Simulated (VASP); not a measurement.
# FeGe (P2_13) in VASP: further runs

FeGe is run at these levels: LDA; tasks: relaxation of the atoms, single point.

Everything below comes from runs of VASP 6.6.1. Logs are shortened: lines on timing, memory, paths and dates and some standing lists are left out, and cuts for length are marked.

### 1 The cell of the first run

The structure is cubic, space group P2_13 (No. 198). The conventional cell has a = 4.746 Å, b = 4.746 Å, c = 4.746 Å, α = 90.00°, β = 90.00°, γ = 90.00°. Within 3.2 Å of Fe (site symmetry 3) lie 7 Ge at 2.41 to 2.67 Å and 6 Fe at 2.91 Å. Within 3.2 Å of Ge (site symmetry 3) lie 7 Fe at 2.41 to 2.67 Å and 6 Ge at 2.94 Å.

### 2 Relaxation of the atoms, LDA (13.36 Å³/atom)

INCAR

```
PREC = Accurate
ENCUT = 520
EDIFF = 1E-6
ISMEAR = 0
SIGMA = 0.03
LREAL = False
LASPH = True
NELM = 100
ALGO = Normal
ISIF = 2
LWAVE = False
LCHARG = False
IBRION = 2
NSW = 45
EDIFFG = -0.005
KPAR = 4
```

KPOINTS

```
Automatic mesh
0
Gamma
  10 10 10
```

POSCAR

```
FeGe
1.0
    4.7460327292      0.0000000000      0.0000000000
    0.0000000000      4.7460327292      0.0000000000
    0.0000000000      0.0000000000      4.7460327292
Fe Ge
4 4
Direct
    0.1352200000      0.1352200000      0.1352200000
    0.3647800000      0.8647800000      0.6352200000
    0.6352200000      0.3647800000      0.8647800000
    0.8647800000      0.6352200000      0.3647800000
    0.8418600000      0.8418600000      0.8418600000
    0.6581400000      0.1581400000      0.3418600000
    0.3418600000      0.6581400000      0.1581400000
    0.1581400000      0.3418600000      0.6581400000
```

Potentials or basis: VASP PAW LDA potentials, release 64 (Fe, Ge_d).

Started as:

```
$ cat potpaw_LDA.64/Fe/POTCAR potpaw_LDA.64/Ge_d/POTCAR > POTCAR
$ mpirun -np 4 vasp_std > vasp.out
```

OUTCAR:

```text
PREC = Accurate
   ENCUT = 520
   EDIFF = 1E-6
   ISMEAR = 0
   LREAL = False
   LASPH = True
   NELM = 100
   ISIF = 2
   IBRION = 2
   NSW = 45
   EDIFFG = -0.005

 ion  position               nearest neighbor table
   1  0.135  0.135  0.135-   5 2.41   6 2.47   7 2.47   8 2.47   7 2.67   8 2.67   6 2.67   3 2.91
                             4 2.91   2 2.91   2 2.91   4 2.91   3 2.91
   2  0.365  0.865  0.635-   6 2.41   5 2.47   7 2.47   8 2.47   7 2.67   8 2.67   5 2.67   1 2.91
                             1 2.91   3 2.91   3 2.91   4 2.91   4 2.91
   3  0.635  0.365  0.865-   7 2.41   6 2.47   5 2.47   8 2.47   8 2.67   6 2.67   5 2.67   1 2.91
                             4 2.91   2 2.91   2 2.91   4 2.91   1 2.91
   4  0.865  0.635  0.365-   8 2.41   6 2.47   7 2.47   5 2.47   6 2.67   5 2.67   7 2.67   1 2.91
                             3 2.91   2 2.91   1 2.91   2 2.91   3 2.91
   5  0.842  0.842  0.842-   1 2.41   2 2.47   3 2.47   4 2.47   3 2.67   4 2.67   2 2.67
   6  0.658  0.158  0.342-   2 2.41   1 2.47   3 2.47   4 2.47   3 2.67   4 2.67   1 2.67
   7  0.342  0.658  0.158-   3 2.41   2 2.47   1 2.47   4 2.47   4 2.67   2 2.67   1 2.67
   8  0.158  0.342  0.658-   4 2.41   2 2.47   3 2.47   1 2.47   2 2.67   1 2.67   3 2.67

  LATTYP: Found a simple cubic cell.
 ALAT       =     4.7460327292

  Lattice vectors:

 A1 = (   4.7460327292,   0.0000000000,   0.0000000000)
 A2 = (   0.0000000000,   4.7460327292,   0.0000000000)
 A3 = (   0.0000000000,   0.0000000000,   4.7460327292)

Analysis of symmetry for initial positions (statically):
=====================================================================
 Subroutine PRICEL returns:
 Original cell was already a primitive cell.

 Routine SETGRP: Setting up the symmetry group for a
 simple cubic supercell.

 Subroutine GETGRP returns: Found 12 space group operations
 (whereof  3 operations were pure point group operations)
 out of a pool of 48 trial point group operations.

The static configuration has the point symmetry C_3 .
 The point group associated with its full space group is T   .

Analysis of symmetry for dynamics (positions and initial velocities):
=====================================================================
 Subroutine PRICEL returns:
 Original cell was already a primitive cell.

 Routine SETGRP: Setting up the symmetry group for a
 simple cubic supercell.

 Subroutine GETGRP returns: Found 12 space group operations
 (whereof  3 operations were pure point group operations)
 out of a pool of 48 trial point group operations.

The dynamic configuration has the point symmetry C_3 .
 The point group associated with its full space group is T   .

 Subroutine INISYM returns: Found 12 space group operations
 (whereof  3 operations are pure point group operations),
 and found     1 'primitive' translations

----------------------------------------------------------------------------------------

                                     Primitive cell

  volume of cell :     106.9036

  direct lattice vectors                    reciprocal lattice vectors
     4.746032729  0.000000000  0.000000000     0.210702297  0.000000000  0.000000000
     0.000000000  4.746032729  0.000000000     0.000000000  0.210702297  0.000000000
     0.000000000  0.000000000  4.746032729     0.000000000  0.000000000  0.210702297

  length of vectors
     4.746032729  4.746032729  4.746032729     0.210702297  0.210702297  0.210702297

  position of ions in fractional coordinates (direct lattice)
     0.135220000  0.135220000  0.135220000
     0.364780000  0.864780000  0.635220000
     0.635220000  0.364780000  0.864780000
     0.864780000  0.635220000  0.364780000
     0.841860000  0.841860000  0.841860000
     0.658140000  0.158140000  0.341860000
     0.341860000  0.658140000  0.158140000
     0.158140000  0.341860000  0.658140000

  ion indices of the primitive-cell ions
   primitive index   ion index
                 1           1
                 2           2
                 3           3
                 4           4
                 5           5
                 6           6
                 7           7
                 8           8

----------------------------------------------------------------------------------------

 KPOINTS: Automatic mesh

Automatic generation of k-mesh.
 Grid dimensions read from file:
 generate k-points for:   10   10   10

 Generating k-lattice:

  Cartesian coordinates                     Fractional coordinates (reciprocal lattice)
     0.021070230  0.000000000  0.000000000     0.100000000  0.000000000  0.000000000
     0.000000000  0.021070230  0.000000000     0.000000000  0.100000000  0.000000000
     0.000000000  0.000000000  0.021070230     0.000000000  0.000000000  0.100000000

  Length of vectors
     0.021070230  0.021070230  0.021070230

  Shift w.r.t. Gamma in fractional coordinates (k-lattice)
     0.000000000  0.000000000  0.000000000

 Subroutine IBZKPT returns following result:
 ===========================================

 Found     76 irreducible k-points:

 Following reciprocal coordinates:
            Coordinates               Weight
  0.000000  0.000000  0.000000      1.000000
  0.100000  0.000000  0.000000      6.000000
  0.200000  0.000000  0.000000      6.000000
  0.300000  0.000000  0.000000      6.000000
  0.400000  0.000000  0.000000      6.000000
  0.500000  0.000000  0.000000      3.000000
[... 16 lines left out ...]
  0.300000  0.300000  0.000000     12.000000
  0.400000  0.300000  0.000000     12.000000
 [... further k-points ...]
   k-points           NKPTS =     76   k-points in BZ     NKDIM =     76   number of bands    NBANDS=     52
   number of dos      NEDOS =    301   number of ions     NIONS =      8
   total plane-waves  NPLWV =  46656
   dimension x,y,z NGX =    36 NGY =   36 NGZ =   36
   dimension x,y,z NGXF=    72 NGYF=   72 NGZF=   72
   ions per type =               4   4
   NGX,Y,Z   is equivalent  to a cutoff of  12.61, 12.61, 12.61 a.u.
   NGXF,Y,Z  is equivalent  to a cutoff of  25.22, 25.22, 25.22 a.u.
 SYSTEM =  unknown system
   PREC   = accura    normal or accurate (medium, high low for compatibility)
   ISTART =      0    job   : 0-new  1-cont  2-samecut
   ICHARG =      2    charge: 1-file 2-atom 10-const
   ISPIN  =      1    spin polarized calculation?
   LNONCOLLINEAR =      F non collinear calculations
   LSORBIT =      F    spin-orbit coupling
   LASPH  =      T    aspherical Exc in radial PAW
   ENCUT  =  520.0 eV  38.22 Ry    6.18 a.u.   8.82  8.82  8.82*2*pi/ulx,y,z
   NELM   =    100;   NELMIN=  2; NELMDL= -5     # of ELM steps
   EDIFF  = 0.1E-05   stopping-criterion for ELM
   LREAL  =      F    real-space projection
   EDIFFG = -.5E-02   stopping-criterion for IOM
   NSW    =     45    number of steps for IOM
   IBRION =      2    ionic relax: 0-MD 1-quasi-New 2-CG
   NFREE  =      1    steps in history (QN), initial steepest desc. (CG)
   ISIF   =      2    stress and relaxation
   ISYM   =      2    0-nonsym 1-usesym 2-fastsym
   POTIM  = 0.5000    time-step for ionic-motion
   TEBEG  =    0.0;   TEEND  =   0.0 temperature during run
   PSTRESS=    0.0 pullay stress
   NELECT =      88.0000    total number of electrons
   NUPDOWN=      -1.0000    fix difference up-down
   EMIN   =  10.00;   EMAX   =-10.00  energy-range for DOS
   EFERMI =   0.00;   METHOD = LEGACY
   ISMEAR =     0;   SIGMA  =   0.03  broadening in eV -4-tet -1-fermi 0-gaus
   EFERMI_NEDOS =   21; number of points for ismear=-14 and -15
   IALGO  =     38    algorithm
   IMIX   =      4    mixing-type and parameters
     AMIX     =   0.40;   BMIX     =  1.00
     AMIX_MAG =   1.60;   BMIX_MAG =  1.00
  volume/ion in A,a.u.               =      13.36        90.18
  Fermi-wavevector in a.u.,A,eV,Ry     =   1.534281  2.899371 32.028375  2.354019
  Thomas-Fermi vector in A             =   2.641231
   LORBIT       =      0    0 simple, 1 ext, 2 COOP (PROOUT), +10 PAW based schemes
   GGA     = CA    functional components
   LHFCALC =     F    Hartree Fock is set to
   AEXX    =    0.0000 exact exchange contribution
   IVDW    =     0    specifies the selected vdW correction
   LEPSILON=     F    determine dielectric tensor
   LRPA    =     F    only Hartree local field effects (RPA)
 conjugate gradient relaxation of ions
 non-spin polarized calculation
 Gauss-broadening in eV      SIGMA  =   0.03
  energy-cutoff  :      520.00
  volume of cell :      106.90
 maximum number of plane-waves:      2912
   NGX = 17   NGY = 17   NGZ = 17

--------------------------------------- Ionic step        1  -------------------------------------------

 number of electron      88.0000001 magnetization

 Free energy of the ion-electron system (eV)
  ---------------------------------------------------
  ext. energy  EPLUGINS =         0.00000000
  ---------------------------------------------------
  free energy    TOTEN  =       -58.79629490 eV

  energy without entropy =      -58.79459344  energy(sigma->0) =      -58.79544417

------------------------ aborting loop because EDIFF is reached ----------------------------------------

  FORCE on cell =-STRESS in cart. coord.  units (eV):
  Direction    XX          YY          ZZ          XY          YZ          ZX
  --------------------------------------------------------------------------------------
  -------------------------------------------------------------------------------------
  Total      -14.6625920    -14.6625920    -14.6625920      0.0000000     -0.0000000      0.0000000
  in kB     -219.7501326   -219.7501326   -219.7501326      0.0000000     -0.0000000      0.0000000
  external PRESSURE =    -219.7501326 kB  Pullay stress =       0.0000000 kB
[... 195 lines left out ...]
  energy  without entropy=      -58.9465465342  energy(sigma->0) =      -58.94670654

--------------------------------------- Ionic step        6  -------------------------------------------

 number of electron      88.0000086 magnetization

 Free energy of the ion-electron system (eV)
  ---------------------------------------------------
  ext. energy  EPLUGINS =         0.00000000
  ---------------------------------------------------
  free energy    TOTEN  =       -58.94765461 eV

  energy without entropy =      -58.94725300  energy(sigma->0) =      -58.94745380

 E-fermi :   7.1492     XC(G=0): -12.9578

 val. band max:        7.1165428783   @ k =   0.2000   0.0000   0.0000
 cond. band min:       7.1888016159   @ k =   0.3000   0.2000   0.0000
 fundamental gap:      0.0722587376
 Fermi energy:         7.1492175214

 k-point     1 :       0.0000    0.0000    0.0000
  band No.  band energies     occupation
      1     -17.3594      2.00000
      2     -17.3594      2.00000
      3     -17.3594      2.00000
      4     -17.3270      2.00000
      5     -17.3270      2.00000
      6     -17.3270      2.00000
[... 1309 lines left out ...]
     51       9.7063      0.00000
     52       9.8430      0.00000

 [... further k-points ...]

------------------------ aborting loop because EDIFF is reached ----------------------------------------

  FORCE on cell =-STRESS in cart. coord.  units (eV):
  Direction    XX          YY          ZZ          XY          YZ          ZX
  --------------------------------------------------------------------------------------
  -------------------------------------------------------------------------------------
  Total      -12.8320614    -12.8320614    -12.8320614     -0.0000000     -0.0000000      0.0000000
  in kB     -192.3157383   -192.3157383   -192.3157383     -0.0000000     -0.0000000      0.0000000
  external PRESSURE =    -192.3157383 kB  Pullay stress =       0.0000000 kB
[... 23 lines left out ...]
  FREE ENERGIE OF THE ION-ELECTRON SYSTEM (eV)
  ---------------------------------------------------
  free  energy   TOTEN  =       -58.9476546068 eV

  energy  without entropy=      -58.9472529993  energy(sigma->0) =      -58.94745380

 reached required accuracy - stopping structural energy minimisation
```

It took 5.5 min on 4 MPI ranks of Intel Xeon Platinum 8559C (Emerald Rapids), shared host; peak memory 0.4 GiB.

What came out:

```
Free energy               : -58.9477 eV
Energy gained by relaxing : 18.9 meV/atom
Ionic steps               : 6
Pressure after relaxing   : -19.2 GPa
Band gap on the k mesh    : 0.07 eV (least direct gap 0.11 eV)
```

Forces in eV/Å, atoms in the order of the input:
```
Fe  -0.001 -0.001 -0.001
Fe   0.001  0.001 -0.001
Fe  -0.001  0.001  0.001
Fe   0.001 -0.001  0.001
Ge  -0.001 -0.001 -0.001
Ge   0.001  0.001 -0.001
Ge  -0.001  0.001  0.001
Ge   0.001 -0.001  0.001
```

Step by step:
| step | energy change (eV) | largest force (eV/Å) | pressure (GPa) |
| --- | --- | --- | --- |
| 1 | 0.0000 | 0.4748 | -21.98 |
| 2 | -0.0737 | 0.3757 | -21.36 |
| 3 | -0.1441 | 0.1407 | -19.43 |
| 4 | -0.1442 | 0.1351 | -19.56 |
| 5 | -0.1506 | 0.0464 | -19.34 |
| 6 | -0.1514 | 0.0022 | -19.23 |

Final structure:
```yaml
crystal:
  lattice:
    - [4.74603, 0.00000, 0.00000]
    - [0.00000, 4.74603, 0.00000]
    - [0.00000, 0.00000, 4.74603]
  atoms:
    - { symbol: Fe, position: [0.12452, 0.12452, 0.12452] }
    - { symbol: Fe, position: [0.37548, 0.87548, 0.62452] }
    - { symbol: Fe, position: [0.62452, 0.37548, 0.87548] }
    - { symbol: Fe, position: [0.87548, 0.62452, 0.37548] }
    - { symbol: Ge, position: [0.83417, 0.83417, 0.83417] }
    - { symbol: Ge, position: [0.66583, 0.16583, 0.33417] }
    - { symbol: Ge, position: [0.33417, 0.66583, 0.16583] }
    - { symbol: Ge, position: [0.16583, 0.33417, 0.66583] }
```

A k mesh can miss the band edges. Spin polarisation is off, so any magnetic state and its effect on volume and gap are missing.

### 3 Single point, LDA (13.36 Å³/atom)

INCAR

```
ALGO     = Normal         # electronic algorithm
EDIFF    = 1E-6           # SCF threshold, eV
ENCUT    = 520            # plane-wave cutoff, eV
ISIF     = 2              # what is computed and relaxed
ISMEAR   = 0              # smearing method
LASPH    = True           # aspherical terms in the spheres
LCHARG   = True           # write CHGCAR
LELF     = True           # ELF
LREAL    = False          # projectors in reciprocal space
LVHAR    = True         
LWAVE    = False          # write WAVECAR
NBANDS   = 54             # bands
NELM     = 60             # most SCF steps
PREC     = Accurate       # precision mode
SIGMA    = 0.03           # smearing width, eV
```

KPOINTS

```
k-points
0
Gamma
  10 10 10
```

POSCAR

```
FeGe
1.0
    4.7460327292      0.0000000000      0.0000000000
    0.0000000000      4.7460327292      0.0000000000
    0.0000000000      0.0000000000      4.7460327292
Fe Ge
4 4
Direct
    0.1238367399      0.1238367399      0.1238367399
    0.3761632601      0.8761632601      0.6238367399
    0.6238367399      0.3761632601      0.8761632601
    0.8761632601      0.6238367399      0.3761632601
    0.8339617968      0.8339617968      0.8339617968
    0.6660382032      0.1660382032      0.3339617968
    0.3339617968      0.6660382032      0.1660382032
    0.1660382032      0.3339617968      0.6660382032
```

Potentials or basis: VASP PAW LDA potentials, release 64 (Fe, Ge_d).

Started as:

```
$ cat potpaw_LDA.64/Fe/POTCAR potpaw_LDA.64/Ge_d/POTCAR > POTCAR
$ mpirun -np 1 vasp_std > vasp.out
```

It took 7.7 min on 1 thread of Intel Xeon 8481C, shared host; peak memory 0.41 GiB.

The run converged. Its results:

| Property | Result |
| --- | --- |
| Free energy | -58.9472 eV |
| Pressure | -19.0 GPa |
| Largest force | 0.038 eV/Å |
| Band gap on the k mesh | 0.07 eV (least direct gap 0.11 eV) |

Forces in eV/Å, atoms in the order of the input:
```
Fe   0.022  0.022  0.022
Fe  -0.022 -0.022  0.022
Fe   0.022 -0.022 -0.022
Fe  -0.022  0.022 -0.022
Ge   0.005  0.005  0.005
Ge  -0.005 -0.005  0.005
Ge   0.005 -0.005 -0.005
Ge  -0.005  0.005 -0.005
```

Levels at points of the mesh, in eV from the valence-band top:
```
           k point  band 41  band 42  band 43  band 44  band 45  band 46  band 47  band 48
(0.00, 0.00, 0.00)    -0.23    -0.23    -0.05    -0.05     0.37     0.37     0.37     2.20
(0.50, 0.00, 0.00)    -0.30    -0.30    -0.03    -0.03     0.11     0.11     1.35     1.35
(0.50, 0.50, 0.00)    -0.81    -0.81    -0.27    -0.27     0.50     0.50     0.85     0.85
(0.50, 0.50, 0.50)    -0.44    -0.44    -0.44    -0.44     0.31     0.31     0.31     0.31
```

Caveat: the cell stands under tension.
